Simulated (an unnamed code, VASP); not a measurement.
**One calculation of SiS3, two programs**

```
Si S
1.0
     4.05430    0.00000    0.00000
     0.00000    4.05430    0.00000
     0.00000    0.00000    4.05430
Si S
1 3
Direct
  0.00000 0.00000 0.00000
  0.00000 0.50000 0.50000
  0.50000 0.00000 0.50000
  0.50000 0.50000 0.00000
```

Alike in both runs: functional r2SCAN; k mesh 12 × 12 × 12; occupations gaussian, width 0.1 eV; no spin polarisation.

The unnamed code relaxed the structure, and its values are those at the end. VASP's run is a single point on that final structure, the one shown.

|  | VASP | unnamed code |
| --- | --- | --- |
| version | VASP 6.6.1 | unnamed code |
| potentials or method | VASP PAW PBE potentials, release 64 (Si, S) | scalar-relativistic, plane waves, PAW |
| plane-wave cutoff (eV) | 520 | 500 |
| valence electrons in the cell | 22 | 22 |

|  | VASP | unnamed code | unnamed code less VASP |
| --- | --- | --- | --- |
| gap on the k mesh at the Fermi level (eV) | none | none | - |
| pressure (GPa) | -0.2 | 0.0 | +0.15 |

VASP's potentials were made for PBE, not for r2SCAN. A gap of «none» marks a metal or a gap that the smearing closes. The functional is the same, so the differences come from potentials, cutoffs and numerics.

Time and hardware:

- unnamed code: 20 s of wall time on 1 thread of an Intel Xeon 6975P-C (Granite Rapids), started by `dft run input.yaml --threads 1 --pin off --max-ram 2560MiB --backend cpu --events-out ev --progress --plain --runs-dir out`.

Each time is that of a single run on a host shared with other jobs, which can slow it. The unnamed code's time covers its whole relaxation, of 4 steps. The unnamed code was a development build. These times show the scale of the cost.
